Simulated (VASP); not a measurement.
# Al12Ga in VASP: relaxation of the atoms with PBEsol

Aim: the relaxation of the atoms of Al12Ga with PBEsol.

Everything below comes from runs of VASP 6.6.1. Logs are shortened: lines on timing, memory, paths and dates and some standing lists are left out, and cuts for length are marked.

**1. The cell of the first run**

The cell holds a slab with vacuum, 13 atoms: a = 5.728 Å, b = 5.728 Å, c = 17.677 Å, α = 90.00°, β = 90.00°, γ = 60.00°.

**2. Relaxation of the atoms, PBEsol**

Contents of INCAR:

```
PREC     = Accurate       # precision mode
ENCUT    = 520            # plane-wave cutoff, eV
EDIFF    = 1E-7           # SCF threshold, eV
ISMEAR   = -1             # smearing method
SIGMA    = 0.05           # smearing width, eV
LREAL    = False          # projectors in reciprocal space
LASPH    = True           # aspherical terms in the spheres
NELM     = 80             # most SCF steps
ALGO     = Normal         # electronic algorithm
ISIF     = 2              # what is computed and relaxed
LWAVE    = False          # write WAVECAR
LCHARG   = False          # write CHGCAR
GGA      = PS             # functional
IBRION   = 2              # ionic algorithm
NSW      = 45             # ionic steps
EDIFFG   = -0.08          # ionic threshold
```

Contents of KPOINTS:

```
regular mesh
0
Gamma
  3 3 1
```

Contents of POSCAR:

```
Al12Ga
1.0
    5.7275650000      0.0000000000      0.0000000000
    2.8637820000      4.9602170000      0.0000000000
    0.0000000000      0.0000000000     17.6765370000
Al Ga
12 1
Selective dynamics
Direct
    0.1666667000      0.1666667000      0.0565722000  F F F
    0.6666667000      0.1666667000      0.0565722000  F F F
    0.1666667000      0.6666667000      0.0565722000  F F F
    0.6666667000      0.6666667000      0.0565722000  F F F
   -0.1666667000      0.3333333000      0.1888531000  T T T
    0.3333333000      0.3333333000      0.1888531000  T T T
   -0.1666667000      0.8333333000      0.1888531000  T T T
    0.3333333000      0.8333333000      0.1888531000  T T T
    0.0000000000      0.0000000000      0.3211340000  T T T
    0.5000000000      0.0000000000      0.3211340000  T T T
    0.0000000000      0.5000000000      0.3211340000  T T T
    0.5000000000      0.5000000000      0.3211340000  T T T
    0.1496429000      0.1651015000      0.4308840000  T T T
```

Potentials or basis: VASP PAW PBE potentials, release 64 (Al, Ga_d).

Run with:

```sh
cat potpaw_PBE.64/Al/POTCAR potpaw_PBE.64/Ga_d/POTCAR > POTCAR
mpirun -np 1 vasp_std > vasp.out
```

OUTCAR:

```text
PREC = Accurate
   ENCUT = 520
   EDIFF = 1E-7
   ISMEAR = -1
   LREAL = False
   LASPH = True
   NELM = 80
   ISIF = 2
   GGA = PS
   IBRION = 2
   NSW = 45
   EDIFFG = -0.08

 ion  position               nearest neighbor table
   1  0.167  0.167  0.057-   6 2.86   8 2.86   5 2.86   3 2.86   3 2.86   2 2.86   2 2.86   4 2.86
                             4 2.86
   2  0.667  0.167  0.057-   5 2.86   7 2.86   6 2.86   4 2.86   4 2.86   1 2.86   1 2.86   3 2.86
                             3 2.86
   3  0.167  0.667  0.057-   8 2.86   6 2.86   7 2.86   1 2.86   1 2.86   4 2.86   4 2.86   2 2.86
                             2 2.86
   4  0.667  0.667  0.057-   7 2.86   5 2.86   8 2.86   2 2.86   2 2.86   3 2.86   3 2.86   1 2.86
                             1 2.86
   5  0.833  0.333  0.189-   2 2.86   9 2.86  12 2.86  11 2.86   4 2.86   1 2.86   7 2.86   7 2.86
                             6 2.86   6 2.86   8 2.86   8 2.86
   6  0.333  0.333  0.189-   1 2.86  10 2.86  11 2.86  12 2.86   3 2.86   2 2.86   8 2.86   8 2.86
                             5 2.86   5 2.86   7 2.86   7 2.86
   7  0.833  0.833  0.189-   4 2.86  11 2.86  10 2.86   9 2.86   2 2.86   3 2.86   5 2.86   5 2.86
                             8 2.86   8 2.86   6 2.86   6 2.86
   8  0.333  0.833  0.189-   3 2.86  12 2.86   9 2.86  10 2.86   1 2.86   4 2.86   6 2.86   6 2.86
                             7 2.86   7 2.86   5 2.86   5 2.86
   9  0.000  0.000  0.321-  13 2.49   5 2.86   8 2.86   7 2.86  11 2.86  11 2.86  10 2.86  10 2.86
                            12 2.86  12 2.86
  10  0.500  0.000  0.321-  13 2.61   6 2.86   7 2.86   8 2.86  12 2.86  12 2.86   9 2.86   9 2.86
                            11 2.86  11 2.86
  11  0.000  0.500  0.321-  13 2.56   7 2.86   6 2.86   5 2.86   9 2.86   9 2.86  12 2.86  12 2.86
                            10 2.86  10 2.86
  12  0.500  0.500  0.321-   8 2.86   5 2.86   6 2.86  10 2.86  10 2.86  11 2.86  11 2.86   9 2.86
                             9 2.86
  13  0.150  0.165  0.431-   9 2.49  11 2.56  10 2.61

  LATTYP: Found a hexagonal cell.
 ALAT       =     5.7275649303
 C/A-ratio  =     3.0862220185

  Lattice vectors:

 A1 = (  -2.8637820000,  -4.9602170000,   0.0000000000)
 A2 = (   5.7275650000,   0.0000000000,   0.0000000000)
 A3 = (   0.0000000000,   0.0000000000,  17.6765370000)

Analysis of symmetry for initial positions (statically):
=====================================================================
 Subroutine PRICEL returns:
 Original cell was already a primitive cell.

 Routine SETGRP: Setting up the symmetry group for a
 hexagonal supercell.

 Subroutine GETGRP returns: Found  1 space group operations
 (whereof  1 operations were pure point group operations)
 out of a pool of 24 trial point group operations.

The static configuration has the point symmetry C_1 .

Analysis of symmetry for dynamics (positions and initial velocities):
=====================================================================
 Subroutine PRICEL returns:
 Original cell was already a primitive cell.

 Routine SETGRP: Setting up the symmetry group for a
 hexagonal supercell.

 Subroutine GETGRP returns: Found  1 space group operations
 (whereof  1 operations were pure point group operations)
 out of a pool of 24 trial point group operations.

The dynamic configuration has the point symmetry C_1 .

Analysis of constrained symmetry for selective dynamics:
=====================================================================
 Subroutine PRICEL returns:
 Original cell was already a primitive cell.

 Routine SETGRP: Setting up the symmetry group for a
 hexagonal supercell.

 Subroutine GETGRP returns: Found  1 space group operations
 (whereof  1 operations were pure point group operations)
 out of a pool of 24 trial point group operations.

The constrained configuration has the point symmetry C_1 .

 Subroutine INISYM returns: Found  1 space group operations
 (whereof  1 operations are pure point group operations),
 and found     1 'primitive' translations

----------------------------------------------------------------------------------------

                                     Primitive cell

  volume of cell :     502.1898

  direct lattice vectors                    reciprocal lattice vectors
     5.727565000  0.000000000  0.000000000     0.174594265 -0.100802024  0.000000000
     2.863782000  4.960217000  0.000000000     0.000000000  0.201604083  0.000000000
     0.000000000  0.000000000 17.676537000     0.000000000  0.000000000  0.056572167

  length of vectors
     5.727565000  5.727564930 17.676537000     0.201604081  0.201604083  0.056572167

  position of ions in fractional coordinates (direct lattice)
     0.166666700  0.166666700  0.056572200
     0.666666700  0.166666700  0.056572200
     0.166666700  0.666666700  0.056572200
     0.666666700  0.666666700  0.056572200
     0.833333300  0.333333300  0.188853100
     0.333333300  0.333333300  0.188853100
     0.833333300  0.833333300  0.188853100
     0.333333300  0.833333300  0.188853100
     0.000000000  0.000000000  0.321134000
     0.500000000  0.000000000  0.321134000
     0.000000000  0.500000000  0.321134000
     0.500000000  0.500000000  0.321134000
     0.149642900  0.165101500  0.430884000

  ion indices of the primitive-cell ions
   primitive index   ion index
                 1           1
                 2           2
                 3           3
                 4           4
                 5           5
                 6           6
                 7           7
                 8           8
                 9           9
                10          10
                11          11
                12          12
                13          13

----------------------------------------------------------------------------------------

 KPOINTS: regular mesh

Automatic generation of k-mesh.
 Grid dimensions read from file:
 generate k-points for:    3    3    1

 Generating k-lattice:

  Cartesian coordinates                     Fractional coordinates (reciprocal lattice)
     0.058198088 -0.033600675  0.000000000     0.333333333  0.000000000  0.000000000
     0.000000000  0.067201361  0.000000000     0.000000000  0.333333333  0.000000000
     0.000000000  0.000000000  0.056572167     0.000000000  0.000000000  1.000000000

  Length of vectors
     0.067201360  0.067201361  0.056572167

  Shift w.r.t. Gamma in fractional coordinates (k-lattice)
     0.000000000  0.000000000  0.000000000

 Subroutine IBZKPT returns following result:
 ===========================================

 Found      5 irreducible k-points:

 Following reciprocal coordinates:
            Coordinates               Weight
  0.000000  0.000000  0.000000      1.000000
  0.333333  0.000000  0.000000      2.000000
  0.333333  0.333333  0.000000      2.000000
  0.000000  0.333333  0.000000      2.000000
 -0.333333  0.333333  0.000000      2.000000
   k-points           NKPTS =      5   k-points in BZ     NKDIM =      5   number of bands    NBANDS=     31
   number of dos      NEDOS =    301   number of ions     NIONS =     13
   total plane-waves  NPLWV = 322560
   dimension x,y,z NGX =    48 NGY =   48 NGZ =  140
   dimension x,y,z NGXF=    96 NGYF=   96 NGZF=  280
   ions per type =              12   1
   NGX,Y,Z   is equivalent  to a cutoff of  13.93, 13.93, 13.17 a.u.
   NGXF,Y,Z  is equivalent  to a cutoff of  27.86, 27.86, 26.33 a.u.
 SYSTEM =  unknown system
   PREC   = accura    normal or accurate (medium, high low for compatibility)
   ISTART =      0    job   : 0-new  1-cont  2-samecut
   ICHARG =      2    charge: 1-file 2-atom 10-const
   ISPIN  =      1    spin polarized calculation?
   LNONCOLLINEAR =      F non collinear calculations
   LSORBIT =      F    spin-orbit coupling
   LASPH  =      T    aspherical Exc in radial PAW
   ENCUT  =  520.0 eV  38.22 Ry    6.18 a.u.  10.65 10.65 32.87*2*pi/ulx,y,z
   NELM   =     80;   NELMIN=  2; NELMDL= -5     # of ELM steps
   EDIFF  = 0.1E-06   stopping-criterion for ELM
   LREAL  =      F    real-space projection
   EDIFFG = -.8E-01   stopping-criterion for IOM
   NSW    =     45    number of steps for IOM
   IBRION =      2    ionic relax: 0-MD 1-quasi-New 2-CG
   NFREE  =      1    steps in history (QN), initial steepest desc. (CG)
   ISIF   =      2    stress and relaxation
   ISYM   =      2    0-nonsym 1-usesym 2-fastsym
   POTIM  = 0.5000    time-step for ionic-motion
   TEBEG  =    0.0;   TEEND  =   0.0 temperature during run
   PSTRESS=    0.0 pullay stress
   NELECT =      49.0000    total number of electrons
   NUPDOWN=      -1.0000    fix difference up-down
   EMIN   =  10.00;   EMAX   =-10.00  energy-range for DOS
   EFERMI =   0.00;   METHOD = LEGACY
   ISMEAR =    -1;   SIGMA  =   0.05  broadening in eV -4-tet -1-fermi 0-gaus
   EFERMI_NEDOS =   21; number of points for ismear=-14 and -15
   IALGO  =     38    algorithm
   IMIX   =      4    mixing-type and parameters
     AMIX     =   0.40;   BMIX     =  1.00
     AMIX_MAG =   1.60;   BMIX_MAG =  1.00
  volume/ion in A,a.u.               =      38.63       260.69
  Fermi-wavevector in a.u.,A,eV,Ry     =   0.753675  1.424240  7.728467  0.568026
  Thomas-Fermi vector in A             =   1.851169
   LORBIT       =      0    0 simple, 1 ext, 2 COOP (PROOUT), +10 PAW based schemes
   GGA     = PS    functional components
   LHFCALC =     F    Hartree Fock is set to
   AEXX    =    0.0000 exact exchange contribution
   IVDW    =     0    specifies the selected vdW correction
   LEPSILON=     F    determine dielectric tensor
   LRPA    =     F    only Hartree local field effects (RPA)
 conjugate gradient relaxation of ions
 non-spin polarized calculation
  energy-cutoff  :      520.00
  volume of cell :      502.19
 maximum number of plane-waves:     13577
 NGX is ok and might be reduce to    42

--------------------------------------- Ionic step        1  -------------------------------------------

 number of electron      48.9999997 magnetization

 Free energy of the ion-electron system (eV)
  ---------------------------------------------------
  ext. energy  EPLUGINS =         0.00000000
  ---------------------------------------------------
  free energy    TOTEN  =       -49.05033409 eV

  energy without entropy =      -48.99453495  energy(sigma->0) =      -49.02243452

------------------------ aborting loop because EDIFF is reached ----------------------------------------

  FORCE on cell =-STRESS in cart. coord.  units (eV):
  Direction    XX          YY          ZZ          XY          YZ          ZX
  --------------------------------------------------------------------------------------
  -------------------------------------------------------------------------------------
  Total       -5.4919148     -5.5149853      2.0778841      0.3015974      0.0810055      0.3789222
  in kB      -17.5213062    -17.5949102      6.6292442      0.9622110      0.2584384      1.2089066
  external PRESSURE =      -9.4956574 kB  Pullay stress =       0.0000000 kB
[... 220 lines left out ...]
  energy  without entropy=      -49.1052626120  energy(sigma->0) =      -49.13518382

--------------------------------------- Ionic step        6  -------------------------------------------

 number of electron      48.9999996 magnetization

 Free energy of the ion-electron system (eV)
  ---------------------------------------------------
  ext. energy  EPLUGINS =         0.00000000
  ---------------------------------------------------
  free energy    TOTEN  =       -49.16764791 eV

  energy without entropy =      -49.11010962  energy(sigma->0) =      -49.13887877

 E-fermi :   0.7646     XC(G=0):  -5.5730

 val. band max:        0.7555050111   @ k =   0.0000   0.0000   0.0000
 cond. band min:       0.8262959747   @ k =   0.3333   0.3333   0.0000
 fundamental gap:      0.0707909635
 Fermi energy:         0.7646376881

 k-point     1 :       0.0000    0.0000    0.0000
  band No.  band energies     occupation
      1     -13.6385      2.00000
      2     -13.6382      2.00000
      3     -13.6215      2.00000
      4     -13.6212      2.00000
      5     -13.6150      2.00000
      6      -9.5455      2.00000
[... 199 lines left out ...]
  FREE ENERGIE OF THE ION-ELECTRON SYSTEM (eV)
  ---------------------------------------------------
  free  energy   TOTEN  =       -49.1676479103 eV

  energy  without entropy=      -49.1101096249  energy(sigma->0) =      -49.13887877

 reached required accuracy - stopping structural energy minimisation
```

It took 12 min on 1 thread of Intel Xeon (Emerald Rapids), shared host; peak memory 0.73 GiB.

What came out:

| Quantity | Value |
| --- | --- |
| Free energy | -49.1676 eV |
| Energy gained by relaxing | 9.0 meV/atom |
| Ionic steps | 6 |
| Band gap on the k mesh | zero (an odd number of electrons rules out a gap without spin polarisation) |

The path:
```
step  energy change (eV)  largest force on free atoms (eV/Å)  pressure (GPa)
   1              0.0000                              1.0200           -0.95
   2             -0.0792                              0.5231           -1.07
   3             -0.1099                              0.1653           -1.16
   4             -0.1100                              0.1691           -1.15
   5             -0.1148                              0.1236           -1.17
   6             -0.1173                              0.0731           -1.19
```

Final structure:
```cif
data_structure
_symmetry_space_group_name_H-M 'P 1'
_symmetry_Int_Tables_number 1
_cell_length_a 5.7276
_cell_length_b 5.7276
_cell_length_c 17.6765
_cell_angle_alpha 90.000
_cell_angle_beta 90.000
_cell_angle_gamma 60.000
_cell_volume 502.19
loop_
_atom_site_label
_atom_site_type_symbol
_atom_site_fract_x
_atom_site_fract_y
_atom_site_fract_z
_atom_site_occupancy
Al1 Al 0.16667 0.16667 0.05657 1
Al2 Al 0.66667 0.16667 0.05657 1
Al3 Al 0.16667 0.66667 0.05657 1
Al4 Al 0.66667 0.66667 0.05657 1
Al5 Al 0.83474 0.33299 0.18700 1
Al6 Al 0.33272 0.33227 0.18721 1
Al7 Al 0.83281 0.83313 0.18903 1
Al8 Al 0.33318 0.83480 0.18707 1
Al9 Al 0.99537 0.99485 0.31800 1
Al10 Al 0.50354 0.99827 0.31987 1
Al11 Al 0.99716 0.50627 0.31908 1
Al12 Al 0.50070 0.49998 0.32451 1
Ga1 Ga 0.15316 0.16592 0.43775 1
```

Caveat: the k points lie up to 0.42 Å⁻¹ apart, too coarse for converged energies and pressures of a metal; there is no dipole correction, which matters where the two faces differ; the PAW data sets were made with another functional, which shifts forces and pressure a little.

The gap in the log of VASP goes by the Fermi energy; the results here count the filled bands.